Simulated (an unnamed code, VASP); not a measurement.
# Cd3Pd in VASP and in the unnamed code

File INCAR:

```
SYSTEM = Cd3Pd
  ALGO = Normal
  EDIFF = 1E-7
  ENCUT = 520
  ISIF = 2
  ISMEAR = 1
  LASPH = .True.
  LCHARG = .True.
  LELF = .True.
  LREAL = .False.
  LVHAR = .True.
  LWAVE = .False.
  NBANDS = 31
  NELM = 80
  PREC = Accurate
  SIGMA = 0.1
```

File KPOINTS:

```
k-points
0
Gamma
  4 4 4
  0 0 0
```

File POSCAR:

```
Cd3Pd
1.0
    4.2756400000      0.0201900000      0.0259700000
    0.0201900000      4.1730800000      0.0134200000
    0.0259700000      0.0134200000      4.1940300000
Cd Pd
3 1
Direct
    0.9788554921      0.5348485562      0.5107669607
    0.4968800000      0.0185300000      0.5352900000
    0.4881100000      0.5065700000      0.9662900000
    0.9595000000      0.0200600000      0.9918600000
```

Input for the unnamed code:

```yaml
crystal:
  lattice:
    - [4.27564, 0.02019, 0.02597]
    - [0.02019, 4.17308, 0.01342]
    - [0.02597, 0.01342, 4.19403]
  atoms:
    - { symbol: Cd, position: [0.9788554920618854, 0.5348485562227798, 0.5107669607386316] }
    - { symbol: Cd, position: [0.49688, 0.01853, 0.53529] }
    - { symbol: Cd, position: [0.48811, 0.50657, 0.96629] }
    - { symbol: Pd, position: [0.9595, 0.02006, 0.99186] }
basis:
  ecutwfc: 540.0
  xc_grid: 2
kpoints:
  mp_grid:
    grid: [4, 4, 4]
hamiltonian:
  xc: lda
scf:
  convergence:
    dr2_threshold: 1.0e-09
  occupations:
    method: cold
    width: 0.1
output:
  forces: true
  stress: true
```

Alike in both runs: task single point; functional LDA; k mesh 4 × 4 × 4; no spin polarisation.

|  | VASP | unnamed code |
| --- | --- | --- |
| version | VASP 6.6.1 | unnamed code |
| potentials or method | VASP PAW LDA potentials, release 64 (Cd, Pd), cutoff 520 eV | plane waves, PAW |
| occupations | methfessel-paxton of order 1, width 0.1 eV | cold, width 0.1 eV |
| valence electrons in the cell | 46 | 78 |

The unnamed code gave:

| Item | Value |
| --- | --- |
| pressure (GPa) | -5.2 |
| traceless stress, the component that is largest in VASP (GPa) | -0.57 |
| rms of the force components (eV/Å) | 0.509 |

Task: Which values does VASP return?

Result: Pressure (GPa): -4.3; traceless stress, the component that is largest in VASP (GPa): -0.58; rms of the force components (eV/Å): 0.543.

LDA's correlation is that of Perdew and Zunger in VASP and of Perdew and Wang (1992) in the unnamed code. Atom by atom the forces differ by 0.035 eV/Å (rms over components). VASP's potentials hold 46 valence electrons a cell and the unnamed code's 78, so a difference there can come from the potentials and not from the codes. The unnamed code's warnings: stress scf threshold loose.

The k mesh is coarse, so the values compare programs but aren't converged.
